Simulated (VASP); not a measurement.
A run of VASP 6.6.1 is set up as follows.

File POSCAR:

```
MoS2
1.0
    3.1842713585      0.0000000000      0.0000000000
   -1.5921356792      2.7576598890      0.0000000000
    0.0000000000      0.0000000000     28.4188140530
Mo S
3 6
Direct
    0.6666666667      0.3333333333      0.0000000000
    0.3333333333      0.6666666667      0.7503232710
    0.3333333333      0.6666666667      0.2285639549
    0.3333333333      0.6666666667      0.0546374042
    0.6666666667      0.3333333333      0.8260779181
    0.6666666667      0.3333333333      0.2831796040
    0.3333333333      0.6666666667      0.9453625958
    0.6666666667      0.3333333333      0.7168203960
    0.6666666667      0.3333333333      0.1739220819
```

INCAR.step1

```
  ALGO = Normal
  EDIFF = 1E-4
  ENCUT = 520
  GGA = PE
  ISMEAR = 0
  LASPH = T
  LCHARG = F
  LREAL = F
  LWAVE = T
  NBANDS = 49
  NELM = 100
  PREC = Accurate
  SIGMA = 0.05
```

INCAR.step2

```
  ALGO = Normal
  EDIFF = 1E-6
  ENCUT = 520
  ISIF = 2
  ISMEAR = 0
  ISTART = 1
  LASPH = T
  LCHARG = F
  LMIXTAU = T
  LREAL = F
  LWAVE = F
  METAGGA = R2SCAN
  NBANDS = 49
  NELM = 100
  PREC = Accurate
  SIGMA = 0.05
```

Contents of KPOINTS:

```
k-points
0
Gamma
  12 12 1
```

Potentials or basis: VASP PAW PBE potentials, release 64 (Mo_sv, S).

Launch:

```console
$ cat potpaw_PBE.64/Mo_sv/POTCAR potpaw_PBE.64/S/POTCAR > POTCAR
$ cp INCAR.step1 INCAR
$ mpirun -np 1 vasp_std > vasp.out
$ cp INCAR.step2 INCAR
$ mpirun -np 1 vasp_std > vasp.out
```

Task: Estimate the largest force.

Result: 10.644 eV/Å.

Task: What does it give for the band gap on the k mesh?

Result: Zero (bands 39 and 40 overlap by 1.62 eV).

Forces on the atoms (eV/Å):
```
Mo   0.000  0.000 -0.002
Mo   0.000  0.000 10.644
Mo   0.000  0.000  0.009
S    0.000  0.000  0.004
S    0.000  0.000 -2.572
S    0.000  0.000  0.000
S    0.000  0.000  0.000
S    0.000  0.000 -8.074
S    0.000  0.000 -0.008
```

Caveat: the cell differs from its parent crystal (atom 2 (Mo) moved -0.600 Å along Cartesian [0 0 1]); there is no dipole correction, which matters where the two faces differ; the PAW data sets were made with another functional, which shifts forces and pressure a little.

The r2SCAN single point behind this (9 atoms in its input) took 14 min on one MPI rank of Intel Xeon 6975P-C (Granite Rapids). The host was shared with other jobs.
